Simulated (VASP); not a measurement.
**Ge: single point with PBEsol**

Crystal: Ge.

```
Ge
1.0
     0.00000    2.83788    2.83788
     2.83788    0.00000    2.83788
     2.83788    2.83788    0.00000
Ge
2
Direct
  0.00000 0.00000 0.00000
  0.25000 0.25000 0.25000
```

```
Program                 : VASP 6.6.1
Task                    : single point
Functional              : PBEsol
Potentials or basis     : VASP PAW PBE potentials, release 64 (Ge_d)
Cutoff                  : 410 eV
k mesh                  : 12 × 12 × 12
Occupations             : gaussian, width 0.1 eV
Spin                    : no spin polarisation
Dipole correction       : no
k mesh for the DOS      : 18 × 18 × 18
Occupations for the DOS : tetrahedron
Further INCAR settings  : ALGO = Normal; EDIFF = 1e-06
```

```json
{
  "Valence electrons inside the program's atomic spheres": "Ge 12.40"
}
```

Levels at points of the mesh, in eV from the Fermi level:
```csv
k point,band 10,band 11,band 12,band 13,band 14,band 15,band 16,band 17,band 18
"(0.00, 0.00, 0.00)",-24.48,-12.72,-0.09,0.00,0.00,0.00,2.54,2.54,2.54
"(0.50, 0.00, 0.00)",-24.46,-10.65,-7.58,-1.39,-1.39,0.10,3.72,3.72,6.97
"(0.50, 0.50, 0.00)",-24.44,-8.86,-8.86,-3.05,-3.05,0.69,0.69,9.42,9.42
```

Wall time 2.7 min on 1 thread of Intel Xeon 8481C (shared host), peak memory 0.21 GiB.
